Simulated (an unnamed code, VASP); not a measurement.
## One calculation of W, two programs

INCAR

```
PREC = Accurate
ENCUT = 520
EDIFF = 1E-6
ISMEAR = 0
SIGMA = 0.15
LREAL = F
LASPH = T
NELM = 80
ALGO = Fast
ISIF = 2
LWAVE = F
LCHARG = F
GGA = CA
NBANDS = 13
```

KPOINTS

```
regular mesh
0
Gamma
  22 22 22
```

Contents of POSCAR:

```
W
1.0
    0.0000000000      2.3380438214      1.5487202273
    2.3380438214      0.0000000000      1.5487202273
    2.3380438214      2.3380438214      0.0000000000
W
1
Direct
    0.0000000000      0.0000000000      0.0000000000
```

Input for the unnamed code:

```yaml
crystal:
  lattice:
    - [0.0, 2.3380438214, 1.5487202273]
    - [2.3380438214, 0.0, 1.5487202273]
    - [2.3380438214, 2.3380438214, 0.0]
  atoms:
    - { symbol: W, position: [0.0, 0.0, 0.0] }
basis:
  ecutwfc: 420
kpoints:
  mp_grid: { grid: [22, 22, 22] }
hamiltonian:
  xc: lda
  pseudopotentials: { kind: paw, paw: { folder: soft_1 } }
scf:
  occupations: { method: gaussian, width: 0.15 }
output:
  forces: true
  stress: true
  eigenvalues: true
```

Alike in both runs: task single point; functional LDA; k mesh 22 × 22 × 22; occupations gaussian, width 0.15 eV; no spin polarisation.

```csv
,VASP,unnamed code
version,VASP 6.6.1,unnamed code
potentials or method,"VASP PAW LDA potentials, release 64 (W_sv)","scalar-relativistic, plane waves, PAW"
plane-wave cutoff (eV),520,420
valence electrons in the cell,14,14
```

The unnamed code gave:

| Item | Value |
| --- | --- |
| gap on the k mesh at the Fermi level (eV) | none |
| pressure (GPa) | -25.3 |
| traceless stress, the component that is largest in VASP (GPa) | 11.93 |

Task: What did VASP give for the same quantities?

Result: gap on the k mesh at the Fermi level (eV): none; pressure (GPa): -24.1; traceless stress, the component that is largest in VASP (GPa): 11.97.

The unnamed code warns that its potentials were made for another functional, while VASP's fit it. LDA's correlation is that of Perdew and Zunger in VASP and of Perdew and Wang (1992) in the unnamed code. A gap of «none» marks a metal or a gap that the smearing closes.

Neither program's run includes spin-orbit coupling.

Cost of the runs:

- unnamed code: 3 s of wall time on 1 thread of an AMD EPYC 9R45 (Zen 5), started by `dft run input.yaml --threads 1 --pin off --max-ram 2048MiB --backend cpu --events-out ev --progress --plain --runs-dir out`.

Each time is that of a single run on a host shared with other jobs, which can slow it. A run may also have computed things that aren't shown. The unnamed code was a development build. These times show the scale of the cost.
